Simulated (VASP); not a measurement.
Set up this calculation in VASP 6.6.1, as the native input.

| Property | Result |
| --- | --- |
| Task | single point |
| Functional | r2SCAN |
| Potentials or basis | VASP PAW PBE potentials, release 64 (Hf_pv, O, Sn_d) |
| Cutoff | 580 eV |
| k mesh | 1 × 1 × 1 |
| Occupations | fermi-dirac, width 0.01 eV |
| Spin | no spin polarisation |
| Dipole correction | no |
| Further INCAR settings | LREAL = Auto; ALGO = Normal; EDIFF = 1e-06; NBANDS = 404 |

The system is Hf31SnO63 (a cell with a defect).

```xyz
95
Lattice="7.2095 7.2095 0.0000 -7.2095 7.2095 0.0000 0.0000 0.0000 10.5294" Properties=species:S:1:pos:R:3 pbc="T T T"
Hf   -1.7240    1.7401    3.0070
Hf    1.9720    1.8714    2.5666
Hf   -0.2885    0.0326    0.0433
Hf   -0.0595    3.5373    0.1484
Hf   -1.9840    1.5728    7.8876
Hf    1.5715    1.6881    8.1289
Hf    0.1761   -0.0766    5.3312
Hf    0.2228    3.4495    5.2756
Hf   -5.2244    5.3497    2.7820
Hf   -1.6988    5.3895    2.4490
Hf   -3.8733    3.5554   -0.0414
Hf   -3.6796    7.1245    0.0138
Hf   -5.6583    5.4374    8.0937
Hf   -1.8734    5.1650    8.1563
Hf   -3.4711    3.7040    5.4802
Hf   -3.2475    7.1020    4.9743
Hf    1.6745    5.4218    2.7809
Hf    5.3954    5.4696    2.6907
Hf    3.5638    3.6345    0.0017
Hf    3.5180    7.2989    0.1981
Hf    1.8163    5.2514    7.9209
Hf    5.3192    5.3234    7.7993
Hf    3.7251    3.3090    5.4338
Hf    3.5268    7.1078    5.2295
Hf   -1.7280    8.8345    2.3796
Hf    1.7934    8.9942    2.7042
Hf    0.0099    7.1134   -0.1948
Hf   -0.1058   10.9153    0.2441
Hf   -1.8486    8.9639    8.0894
Hf    1.8264    9.1558    7.7406
Hf   -0.0146   10.8837    5.0481
O     0.2832    1.6030    3.7736
O    -0.0814    4.9861    3.7337
O    -1.7072    3.1130    4.6085
O     2.0065    3.5880    4.2303
O    -1.4734    3.3973    1.8419
O     1.9993    3.7040    1.6170
O     0.4013    1.7015    1.0529
O     0.0598    5.3898    1.1280
O    -0.2770    1.7840    9.0844
O    -0.0109    5.2832    9.0422
O    -1.9215    3.7822    9.7952
O     1.7112    3.4315    9.5551
O    -2.0741    3.4419    7.1722
O     2.0524    3.2027    6.8653
O    -0.0924    1.6944    6.4534
O    -3.3418    5.1614    3.7579
O    -3.4451    8.9974    3.7156
O    -5.1784    6.8920    4.4602
O    -1.6606    7.1413    3.6958
O    -4.9430    7.1495    1.8472
O    -1.8107    7.0934    1.2116
O    -3.5354    5.2121    1.1326
O    -3.5199    9.0123    1.0130
O    -3.7944    5.3881    9.0383
O    -3.7299    8.7590    8.9378
O    -5.6139    7.1115    9.6879
O    -1.8698    7.0753    9.2343
O    -5.5308    7.1613    7.0433
O     0.1656    4.9987    6.5476
O    -2.9098    5.6379    6.3306
O    -2.9979    8.6105    6.2972
O     3.5402    5.8001    3.4987
O     3.5631    8.7767    3.6974
O     1.5572    7.1817    4.3000
O     5.5192    7.1692    4.3239
O     1.8422    7.1875    1.6780
O     5.4078    7.4016    1.6124
O     3.9300    5.4214    0.9085
O     3.4093    9.1266    1.1293
O     3.6560    4.8720    8.8061
O     3.5036    9.0448    9.0441
O     1.9377    6.7356    9.6192
O     5.1752    7.1456    9.4536
O     1.8751    7.1213    6.9996
O     5.2081    7.0767    6.8199
O     3.4789    5.2544    6.2081
O     3.4888    8.9491    6.3096
O    -0.0963    9.3567    3.5372
O     0.1079   12.6477    3.6924
O    -1.9166   11.2240    4.3347
O     1.9365   10.8372    4.2899
O    -1.6982   10.8238    1.7118
O     1.6309   10.8463    1.6205
O    -0.0255    8.9097    0.9258
O    -0.0426   12.7652    1.1444
O     0.0968    8.5091    8.7234
O    -0.2618   12.5393    9.0807
O    -1.7527   10.3547    9.6244
O     1.5321   10.7210    9.4635
O    -1.8589   10.7036    6.9323
O     2.2525   11.0970    6.9912
O     0.3735    9.3436    6.2824
O    -0.0104   12.5336    6.4099
Sn    0.0000    7.1802    5.6918
```

One way to write it, as run:

POSCAR

```
Hf31SnO63
1.0
    7.2095496100      7.2095496100      0.0000000000
   -7.2095496100      7.2095496100      0.0000000000
    0.0000000000      0.0000000000     10.5294135800
Hf O Sn
31 63 1
Direct
    0.0011128500      0.2402427000      0.2855768800
    0.2665514600     -0.0069726700      0.2437597700
   -0.0177479700      0.0222675600      0.0041083900
    0.2411925000      0.2494433800      0.0140975100
   -0.0285179600      0.2466742200      0.7490996000
    0.2260676900      0.0080867800      0.7720219400
    0.0068970700     -0.0175262900      0.5063135000
    0.2546866700      0.2237823500      0.5010332100
    0.0086852800      0.7333390000      0.2642119500
    0.2559602500      0.4915957300      0.2325845500
   -0.0220496600      0.5151998500     -0.0039273400
    0.2389114300      0.7492850700      0.0013065000
   -0.0153147700      0.7695134100      0.7686780200
    0.2282828400      0.4881312100      0.7746223800
    0.0161516300      0.4976071700      0.5204685900
    0.2673194800      0.7177588400      0.4724193000
    0.4921475700      0.2598828000      0.2641050800
    0.7535163300      0.0051413200      0.2555427100
    0.4992196800      0.0048986100      0.0001630200
    0.7501790300      0.2622181100      0.0188174300
    0.4901590400      0.2382294700      0.7522594800
    0.7380921000      0.0002941500      0.7407136500
    0.4878364500     -0.0288596700      0.5160544400
    0.7375339700      0.2483548100      0.4966589300
    0.4928519700      0.7325381900      0.2259932100
    0.7481422000      0.4993933300      0.2568248000
    0.4940232500      0.4926460200     -0.0185030200
    0.7496647700      0.7643398000      0.0231789200
    0.4934605700      0.7498732000      0.7682713100
    0.7616460000      0.5083146300      0.7351371200
    0.7538023800      0.7558239600      0.4794271900
    0.1308118400      0.0915330000      0.3583873600
    0.3401562300      0.3514461100      0.3545943400
    0.0974931600      0.3342920600      0.4376806400
    0.3879879000      0.1096832500      0.4017621200
    0.1334271100      0.3378007000      0.1749265000
    0.3955392800      0.1182245300      0.1535713500
    0.1458365200      0.0901696000      0.0999938500
    0.3779475600      0.3696509000      0.1071321800
    0.1045143500      0.1429392500      0.8627643300
    0.3656456800      0.3671638800      0.8587571300
    0.1290453800      0.3955700600      0.9302727800
    0.3566595100      0.1193070000      0.9074676200
    0.0948635800      0.3825486500      0.6811575800
    0.3644534200      0.0797716400      0.6520126000
    0.1111047400      0.1239218000      0.6128936500
    0.1261891400      0.5897199700      0.3568948300
    0.3850691900      0.8629158400      0.3528823700
    0.1188375700      0.8371105500      0.4235968700
    0.3801053300      0.6104340400      0.3510000300
    0.1530241500      0.8386489700      0.1754279400
    0.3663655300      0.6175177200      0.1150665200
    0.1162778000      0.6066597600      0.1075686300
    0.3809053200      0.8691396000      0.0962048600
    0.1105252600      0.6368239000      0.8583842400
    0.3487804000      0.8661351700      0.8488414700
    0.1038675000      0.8825361900      0.9200839300
    0.3610198800      0.6203646800      0.8769963600
    0.1130730500      0.8802283200      0.6689170100
    0.3581534900      0.3351904400      0.6218381200
    0.1891952900      0.5928024800      0.6012290600
    0.3892521800      0.8050714100      0.5980600200
    0.6477677600      0.1567287500      0.3322795100
    0.8557989100      0.3615776400      0.3511518900
    0.6060605300      0.3900737800      0.4083804400
    0.8799727400      0.1144339400      0.4106531500
    0.6262317200      0.3707082600      0.1593672300
    0.8883585100      0.1382748800      0.1531300600
    0.6485447800      0.1034340500      0.0862793600
    0.8693954000      0.3965053500      0.1072489100
    0.5914383900      0.0843325100      0.8363375000
    0.8702604300      0.3842955100      0.8589342600
    0.6015117800      0.3327456900      0.9135579900
    0.8544843300      0.1366522400      0.8978306800
    0.6239189300      0.3638376200      0.6647642900
    0.8519813800      0.1295945600      0.6477001100
    0.6056709400      0.1231346900      0.5895919600
    0.8626015800      0.3786871700      0.5992401300
    0.6422272100      0.6555883700      0.3359345700
    0.8846343500      0.8696696900      0.3506788800
    0.6454872100      0.9113323500      0.4116754600
    0.8858909000      0.6172844300      0.4074179000
    0.6328799700      0.8684286700      0.1625730300
    0.8653247000      0.6391082600      0.1539033900
    0.6161430000      0.6196812400      0.0879286700
    0.8823463300      0.8882500200      0.1086878600
    0.5968435300      0.5834154500      0.8284793900
    0.8514770200      0.8877908300      0.8624150800
    0.5965665500      0.8396743600      0.9140529300
    0.8497877300      0.6372742300      0.8987660700
    0.6134020500      0.8712445600      0.6583735300
    0.9258187700      0.6133883800      0.6639677300
    0.6739027100      0.6221002500      0.5966508400
    0.8685182400      0.8699598300      0.6087636300
    0.4979609400      0.4979661200      0.5405612300
```

INCAR.step1

```
SYSTEM = Hf31SnO63
PREC = Accurate
ENCUT = 580
ISMEAR = -1
SIGMA = 0.01
LREAL = Auto
LASPH = .TRUE.
NELM = 120
NBANDS = 404
GGA = PE
ALGO = Normal
EDIFF = 1E-5
LWAVE = .TRUE.
LCHARG = .FALSE.
GGA_COMPAT = .FALSE.
NCORE = 4
```

INCAR.step2

```
SYSTEM = Hf31SnO63
PREC = Accurate
ENCUT = 580
EDIFF = 1E-6
ISMEAR = -1
SIGMA = 0.01
LREAL = Auto
LASPH = .TRUE.
NELM = 120
ALGO = Normal
ISIF = 2
LWAVE = .FALSE.
LCHARG = .FALSE.
METAGGA = R2SCAN
LMIXTAU = .TRUE.
NBANDS = 404
ISTART = 1
GGA_COMPAT = .FALSE.
NCORE = 4
```

KPOINTS

```
Automatic mesh
0
G
  1 1 1
  0 0 0
```

Potentials or basis: VASP PAW PBE potentials, release 64 (Hf_pv, O, Sn_d).

Command:

```bash
$ cat potpaw_PBE.64/Hf_pv/POTCAR potpaw_PBE.64/O/POTCAR potpaw_PBE.64/Sn_d/POTCAR > POTCAR
$ cp INCAR.step1 INCAR
$ mpirun -np 4 vasp_gam > vasp.out
$ cp INCAR.step2 INCAR
$ mpirun -np 4 vasp_gam > vasp.out
```

It gave:

The pressure is -6.3 GPa. The largest force is 0.308 eV/Å. The band gap on the k mesh is 3.49 eV.

Caveat: the k points lie up to 0.62 Å⁻¹ apart; the PAW data sets were made with another functional, which shifts forces and pressure a little; spin-orbit coupling is left out, which moves the levels of the heavy elements.

It took 10 min on 4 MPI ranks on AMD EPYC 7R13 Processor (Zen 3), with other jobs on the host, peak memory 0.44 GiB a rank.
